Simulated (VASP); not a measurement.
Runs of VASP 6.6.1 on CaO. The structure is that of space group Fm-3m (No. 225), or close to it. The cells are those of the table. 

| task | cell | k mesh | smearing | gap on the mesh (eV) | pressure (GPa) |
| --- | --- | --- | --- | --- | --- |
| single point | a = 3.176 Å, angles 60.0°, 2 atoms | 8 × 8 × 8 | gaussian 0.1 eV | 4.02 | 37.2 |
| relaxation of cell and atoms | relaxed from a = 3.390 Å, angles 60.0°, 2 atoms | 8 × 8 × 8 | gaussian 0.01 eV | (a) | 0.0 |
| relaxation of cell and atoms | relaxed to 35 GPa from a = 3.176 Å, angles 60.0°, 2 atoms | 10 × 10 × 10 | gaussian 0.01 eV | 4.03 | 35.0 |
| single point | a = 3.176 Å, angles 60.0°, 2 atoms | 10 × 10 × 10 | gaussian 0.02 eV | 4.02 | 37.1 |

Alike in all rows: level r2SCAN; potentials or basis VASP PAW PBE potentials, release 64 (Ca_sv, O); no spin polarisation; cutoff (eV) 660.

Question: Fill in the values left out.

Answer: (a) 4.19.

Caveats: the PAW data sets were made with another functional, which shifts forces and pressure a little; the cell stands under pressure (at least some runs); the cell is relaxed towards a set pressure, so the run minimises the enthalpy, not the energy (at least some runs).

A k mesh can miss the band edges.

Wall-clock times with 2 atoms in the input: r2SCAN single point (2 runs), 1.7 to 1.9 min each; r2SCAN cell relaxation (2 runs), 3.3 to 5.9 min each. They ran on one MPI rank of Intel Xeon (Emerald Rapids) or Intel Xeon 8481C. Launch command: `mpirun -np 1 vasp_std > vasp.out`. This isn't a like-for-like benchmark. The hosts were shared with other jobs, which can slow a run.
